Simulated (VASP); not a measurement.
Er3H, 4 atoms in the cell. It takes space group Pm-3m (No. 221, cubic). Conventional cell: a = 4.753 Å, b = 4.753 Å, c = 4.753 Å, α = 90.00°, β = 90.00°, γ = 90.00°. Within 3.1 Å of Er (site symmetry 4/mmm) lie 2 H at 2.38 Å. H (site symmetry m-3m) has 6 Er at 2.38 Å within 3.1 Å. The cell was generated, and may not be a known phase.

| Item | Value |
| --- | --- |
| Program | VASP 6.6.1 |
| Task | relaxation of cell and atoms |
| Functional | PBE |
| Potentials or basis | VASP PAW PBE potentials, release 64 (Er, H) |
| Cutoff | 690 eV |
| k mesh | 10 × 10 × 10 |
| Occupations | gaussian, width 0.1 eV |
| Spin | no spin polarisation |
| Dipole correction | no |
| Second try | crashed |
| Further INCAR settings | ALGO = All; EDIFF = 1e-07; IBRION = 2; EDIFFG = -0.01; NSW = 100; ISIF = 3 |

Potentials or basis: VASP PAW PBE potentials, release 64 (Er, H).

Run with:

```sh
$ cat potpaw_PBE.64/Er/POTCAR potpaw_PBE.64/H/POTCAR > POTCAR
$ mpirun -np 4 vasp_std > vasp.out
```

Hardware: 4 MPI ranks on Intel(R) Xeon(R) Platinum 8488C (Sapphire Rapids), on a shared host.

Estimate the wall time of this run.

Wall time 40 min on 4 MPI ranks on Intel(R) Xeon(R) Platinum 8488C (Sapphire Rapids) (shared host), peak memory 0.8 GiB a rank. Counts: scf iterations 562, k points 56, ion steps 4.
